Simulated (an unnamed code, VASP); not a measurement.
## One calculation of Cu2O, two programs

```xyz
6
Lattice="4.2036 0.0000 0.0000 0.0000 4.2036 0.0000 0.0000 0.0000 4.3195" Properties=species:S:1:pos:R:3 pbc="T T T"
Cu    1.0509    1.0509    3.2396
Cu    3.1527    1.0509    1.0799
Cu    1.0509    3.1527    1.0799
Cu    3.1527    3.1527    3.2396
O     2.1018    2.1018    2.1597
O     0.0000    0.0000    0.0000
```

Change from the starting cell: epitaxial_xy strain -1.0%.

Alike in both runs: task single point; functional r2SCAN; k mesh 6 × 6 × 6; no spin polarisation.

|  | VASP | unnamed code |
| --- | --- | --- |
| version | VASP 6.6.1 | unnamed code |
| potentials or method | VASP PAW PBE potentials, release 64 (Cu, O) | plane waves, PAW |
| plane-wave cutoff (eV) | 660 | 500 |
| occupations | gaussian, width 0.01 eV | fixed |
| valence electrons in the cell | 56 | 88 |

|  | VASP | unnamed code | unnamed code less VASP |
| --- | --- | --- | --- |
| gap on the k mesh at the Fermi level (eV) | 0.77 | 0.77 | +0.005 |
| pressure (GPa) | 1.2 | 0.3 | -0.86 |
| traceless stress, the component that is largest in VASP (GPa) | -0.32 | -0.32 | -0.002 |

VASP's potentials were made for PBE, not for r2SCAN. VASP's potentials hold 56 valence electrons a cell and the unnamed code's 88, so a difference there can come from the potentials and not from the codes.

How long it took:

|  | VASP | unnamed code |
| --- | --- | --- |
| wall time | not given | 7.9 s |
| run on | 1 core | 2 threads |
| processor | Intel Xeon 8259CL | AMD EPYC 7R13 (Zen 3) |
| launch command | `mpirun -np 1 vasp_std > vasp.out` | `dft run input.yaml --threads 2 --pin off --max-ram 20275MiB --backend cpu --events-out ev --progress --plain --runs-dir out` |

Each time is that of a single run on a host shared with other jobs, which can slow it. A run may also have computed things that aren't shown. The unnamed code was a development build.
